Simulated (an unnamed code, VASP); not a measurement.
Two plane-wave programs on HfPdSe4

```
Hf Pd Se
1.0
     3.56865    0.00000    0.00000
    -1.78432    3.09054    0.00000
     0.00000    0.00000   13.49860
Hf Pd Se
1 1 4
Direct
  0.00000 0.00000 0.00000
  0.00000 0.00000 0.50000
  0.66667 0.33333 0.87191
  0.66667 0.33333 0.37710
  0.33333 0.66667 0.62290
  0.33333 0.66667 0.12809
```

Change from the starting cell: species swapped into the TaTiTe4 type (P-3m1, No. 164).

Alike in both runs: task single point; functional PBE; k mesh 6 × 6 × 2; occupations gaussian, width 0.1 eV; no spin polarisation.

|  | VASP | unnamed code |
| --- | --- | --- |
| version | VASP 6.6.1 | unnamed code |
| potentials or method | VASP PAW PBE potentials, release 64 (Hf_pv, Pd, Se) | scalar-relativistic, plane waves, PAW |
| plane-wave cutoff (eV) | 520 | 420 |
| valence electrons in the cell | 44 | 108 |

```tsv
	VASP	unnamed code	unnamed code less VASP
gap on the k mesh at the Fermi level (eV)	none	none	-
pressure (GPa)	-2.6	-2.4	+0.19
traceless stress, the component that is largest in VASP (GPa)	-5.68	-5.70	-0.020
rms of the force components (eV/Å)	0.599	0.596	-0.0023
```

Atom by atom the forces differ by 0.013 eV/Å (rms over components). A gap of «none» marks a metal or a gap that the smearing closes. VASP's potentials hold 44 valence electrons a cell and the unnamed code's 108, so a difference there can come from the potentials and not from the codes.

Neither program's run includes spin-orbit coupling.

Time and hardware:

|  | VASP | unnamed code |
| --- | --- | --- |
| wall time | not given | 3.3 s |
| run on | 1 core | 1 thread |
| processor | Intel Xeon 6975P-C (Granite Rapids) | AMD EPYC 9R45 (Zen 5) |
| launch command | `mpirun -np 1 vasp_std > vasp.out` | `dft run input.yaml --threads 1 --pin off --max-ram 2560MiB --backend cpu --events-out ev --progress --plain --runs-dir out` |

Each time is that of a single run on a shared host, so it is rough. A run may also have computed things that aren't shown. The unnamed code was a development build.
